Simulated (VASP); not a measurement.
# SiC in VASP: a series of runs, part 3 of 3

VASP 6.6.1.

### Step 5. Relaxation of the atoms, PBEsol (equal xy, yz and zx engineering shears of +0.5 %)

Input file INCAR:

```
ALGO = Normal ; EDIFF = 1E-7
EDIFFG = -0.002 ; ENCUT = 520
GGA = PS ; IBRION = 2
ISIF = 2 ; ISMEAR = 0
LASPH = True ; LCHARG = False
LREAL = False ; LWAVE = False
NELM = 100 ; NSW = 50
PREC = Accurate ; SIGMA = 0.01
```

Input file KPOINTS:

```
k-points
0
Gamma
  8 8 6
```

Input file POSCAR:

```
SiC
1.0
    3.0757714184      0.0076894286      0.0076894286
   -1.5312264688      2.6598514703      0.0028145262
    0.0126188426      0.0126188426      5.0475370447
Si C
2 2
Direct
    0.3333333333      0.6666666667      0.0045933970
    0.6666666667      0.3333333333      0.5045933970
    0.3333333333      0.6666666667      0.3804066030
    0.6666666667      0.3333333333      0.8804066030
```

Potentials or basis: VASP PAW PBE potentials, release 64 (Si, C).

On the command line:

```sh
cat potpaw_PBE.64/Si/POTCAR potpaw_PBE.64/C/POTCAR > POTCAR
mpirun -np 1 vasp_std > vasp.out
```

OUTCAR:

```text
EDIFF = 1E-7
   EDIFFG = -0.002
   ENCUT = 520
   GGA = PS
   IBRION = 2
   ISIF = 2
   ISMEAR = 0
   LASPH = True
   LREAL = False
   NELM = 100
   NSW = 50
   PREC = Accurate

 ion  position               nearest neighbor table
   1  0.333  0.667  0.005-   4 1.88   4 1.88   4 1.89   3 1.90   2 3.08   2 3.08   2 3.08   2 3.09
                             2 3.09   2 3.10
   2  0.667  0.333  0.505-   3 1.88   3 1.88   3 1.89   4 1.90   1 3.08   1 3.08   1 3.08   1 3.09
                             1 3.09   1 3.10
   3  0.333  0.667  0.380-   2 1.88   2 1.88   2 1.89   1 1.90
   4  0.667  0.333  0.880-   1 1.88   1 1.88   1 1.89   2 1.90

  LATTYP: Found a triclinic cell.
 ALAT       =     3.0824509537
 B/A-ratio  =     0.9956738721
 C/A-ratio  =     1.6375178933
 COS(alpha) =     0.0018363769
 COS(beta)  =     0.0068238030
 COS(gamma) =     0.5000046992

  Lattice vectors:

 A1 = (   1.5445449496,   2.6675408989,   0.0105039548)
 A2 = (  -1.5312264688,   2.6598514703,   0.0028145262)
 A3 = (   0.0126188426,   0.0126188426,   5.0475370447)

Analysis of symmetry for initial positions (statically):
=====================================================================
 Subroutine PRICEL returns:
 Original cell was already a primitive cell.

 Routine SETGRP: Setting up the symmetry group for a
 triclinic supercell.

 Subroutine GETGRP returns: Found  1 space group operations
 (whereof  1 operations were pure point group operations)
[... 179 lines left out ...]
  external PRESSURE =       3.9901338 kB  Pullay stress =       0.0000000 kB
[... 215 lines left out ...]
--------------------------------------- Ionic step        7  -------------------------------------------

 number of electron      15.9999999 magnetization

 Free energy of the ion-electron system (eV)
  ---------------------------------------------------
  ext. energy  EPLUGINS =         0.00000000
  ---------------------------------------------------
  free energy    TOTEN  =       -31.81928459 eV

  energy without entropy =      -31.81928459  energy(sigma->0) =      -31.81928459

 E-fermi :   8.2813     XC(G=0): -11.5003

 val. band max:        8.2339406608   @ k =   0.0000   0.0000   0.0000
 cond. band min:      10.5755270321   @ k =   0.3750   0.3750   0.0000
 fundamental gap:      2.3415863713
 Fermi energy:         8.2813439048

 k-point     1 :       0.0000    0.0000    0.0000
  band No.  band energies     occupation
      1      -7.3801      2.00000
      2      -3.7745      2.00000
      3      -0.5525      2.00000
      4       6.8611      2.00000
      5       6.9184      2.00000
      6       8.0911      2.00000
      7       8.1988      2.00000
      8       8.2339      2.00000
      9      12.9517      0.00000
     10      14.3629      0.00000
     11      14.7722      0.00000
     12      14.8454      0.00000
[... 331 lines left out ...]
 k-point    24 :       0.2500    0.3750   -0.0000
  band No.  band energies     occupation
      1      -3.3259      2.00000
      2      -2.5175      2.00000
      3       1.1627      2.00000
      4       2.0800      2.00000
      5       2.1905      2.00000
      6       3.6198      2.00000
      7       4.5805      2.00000
      8       4.7362      2.00000
      9      10.5843      0.00000
     10      15.1665      0.00000
     11      16.4435      0.00000
     12      17.4916      0.00000

 [... further k-points ...]
[... 5 lines left out ...]
  --------------------------------------------------------------------------------------
  -------------------------------------------------------------------------------------
  Total        0.1025636      0.1047446      0.0959503     -0.2560077     -0.1949365     -0.1948937
  in kB        3.9736863      4.0581865      3.7174634     -9.9186727     -7.5525494     -7.5508931
  external PRESSURE =       3.9164454 kB  Pullay stress =       0.0000000 kB
[... 19 lines left out ...]
  FREE ENERGIE OF THE ION-ELECTRON SYSTEM (eV)
  ---------------------------------------------------
  free  energy   TOTEN  =       -31.8192845888 eV

  energy  without entropy=      -31.8192845888  energy(sigma->0) =      -31.81928459

 reached required accuracy - stopping structural energy minimisation
```

OSZICAR:

```text
N       E                     dE             d eps       ncg     rms          rms(c)
DAV:   1     0.339547456992E+02    0.33955E+02   -0.74921E+03  4704   0.120E+03
DAV:   2    -0.323656175983E+02   -0.66320E+02   -0.60955E+02  6724   0.187E+02
DAV:   3    -0.353960379502E+02   -0.30304E+01   -0.30155E+01  6184   0.405E+01
[... 39 lines left out ...]
DAV:   2    -0.318192826049E+02   -0.17534E-07   -0.79892E-07  6200   0.745E-03
   6 F= -.31819283E+02 E0= -.31819283E+02  d E =-.228906E-05
       N       E                     dE             d eps       ncg     rms          rms(c)
DAV:   1    -0.318192846379E+02   -0.20505E-05   -0.50513E-04  4760   0.207E-01    0.455E-03
DAV:   2    -0.318192846871E+02   -0.49266E-07   -0.38852E-06  6212   0.164E-02    0.296E-03
DAV:   3    -0.318192845888E+02    0.98358E-07   -0.26278E-07  4784   0.473E-03
   7 F= -.31819285E+02 E0= -.31819285E+02  d E =-.427290E-05
```

CONTCAR:

```text
SiC
   1.00000000000000
     3.0757714184000000    0.0076894286000000    0.0076894286000000
    -1.5312264687999999    2.6598514703000000    0.0028145262000000
     0.0126188426000000    0.0126188426000000    5.0475370447000003
  Si              C
     2     2
Direct
     0.3328518369052534    0.6663784543207797    0.0045942221368203
     0.6663498677723727    0.3330378517296309    0.5045932092800147
     0.3330051225655358    0.6669604580322503    0.3804077545780363
     0.6677931727568381    0.3336232359173393    0.8804048140051248

  0.00000000E+00  0.00000000E+00  0.00000000E+00
  0.00000000E+00  0.00000000E+00  0.00000000E+00
  0.00000000E+00  0.00000000E+00  0.00000000E+00
  0.00000000E+00  0.00000000E+00  0.00000000E+00
```

Run time: 2 min. Hardware: 1 thread of Oxide Virtual Turin-like, shared host; peak memory 0.19 GiB.

What came out:

```
Free energy               : -31.8193 eV
Energy gained by relaxing : 0.1 meV/atom
Ionic steps               : 7
Pressure after relaxing   : 0.4 GPa
Band gap on the k mesh    : 2.34 eV (least direct gap 3.83 eV)
```

Step by step:
```
step  energy change (eV)  largest force (eV/Å)  pressure (GPa)
   1              0.0000                0.0826            0.40
   2             -0.0001                0.0649            0.39
   3             -0.0002                0.0078            0.39
   4             -0.0002                0.0056            0.39
   5             -0.0002                0.0084            0.39
   6             -0.0002                0.0056            0.39
   7             -0.0002                0.0008            0.39
```

Final structure:
```
CELL_PARAMETERS angstrom
3.07577 0.00769 0.00769
-1.53123 2.65985 0.00281
0.01262 0.01262 5.04754
ATOMIC_POSITIONS crystal
Si 0.33285 0.66638 0.00459
Si 0.66635 0.33304 0.50459
C 0.33300 0.66696 0.38041
C 0.66779 0.33362 0.88040
```

Levels at points of the mesh, in eV from the valence-band top:
```
           k point  band 4  band 5  band 6  band 7  band 8  band 9  band 10  band 11  band 12
(0.00, 0.00, 0.00)   -1.37   -1.32   -0.14   -0.04    0.00    4.72     6.13     6.54     6.61
(0.50, 0.00, 0.00)   -6.35   -5.51   -3.38   -3.32   -1.18    2.69     4.12     6.83     7.07
(0.00, 0.50, 0.00)   -6.34   -5.50   -3.38   -3.36   -1.22    2.63     4.10     6.75     7.04
(0.50, 0.50, 0.00)   -6.33   -5.49   -3.41   -3.35   -1.26    2.57     4.08     6.68     7.01
(0.00, 0.00, 0.50)   -4.49   -0.77   -0.76   -0.72   -0.70    5.80     5.81     7.20     7.23
(0.50, 0.00, 0.50)   -8.33   -2.45   -2.44   -2.42   -2.32    3.14     3.20     5.09     5.22
(0.00, 0.50, 0.50)   -8.32   -2.49   -2.48   -2.40   -2.33    3.13     3.17     5.09     5.19
(0.50, 0.50, 0.50)   -8.32   -2.53   -2.52   -2.37   -2.35    3.12     3.13     5.10     5.14
```

Caveat: the cell differs from its parent crystal (equal xy, yz and zx engineering shears of +0.5 %); the PAW data sets were made with another functional, which shifts forces and pressure a little. A k mesh can miss the band edges.

### Step 6. Overview

```csv
task,cell,cutoff (eV),gap on the mesh (eV),pressure (GPa)
single point,"a = 3.076, b = 3.069, c = 5.048 Å, angles 89.9, 89.7, 119.8°, 4 atoms, atomic positions A",600,2.34,0.3
relaxation of the atoms,"atoms relaxed from a = 3.076, b = 3.076, c = 5.073 Å, angles 90.0, 90.0, 120.0°, 4 atoms, atomic positions B",520,2.34,-0.7
relaxation of the atoms,"atoms relaxed from a = 3.076, b = 3.082, c = 5.048 Å, angles 90.1, 90.3, 120.2°, 4 atoms, atomic positions B",520,2.34,0.4
relaxation of the atoms,"atoms relaxed from a = 3.076, b = 3.069, c = 5.048 Å, angles 89.9, 89.7, 119.8°, 4 atoms, atomic positions B",520,2.34,0.4
```

Alike in all rows: level PBEsol; potentials or basis VASP PAW PBE potentials, release 64 (Si, C); no spin polarisation; k mesh 8 × 8 × 6; smearing gaussian 0.01 eV.

Caveats: the PAW data sets were made with another functional, which shifts forces and pressure a little.

Total energies depend on the potentials used, so only differences within one code and one set of settings carry meaning.
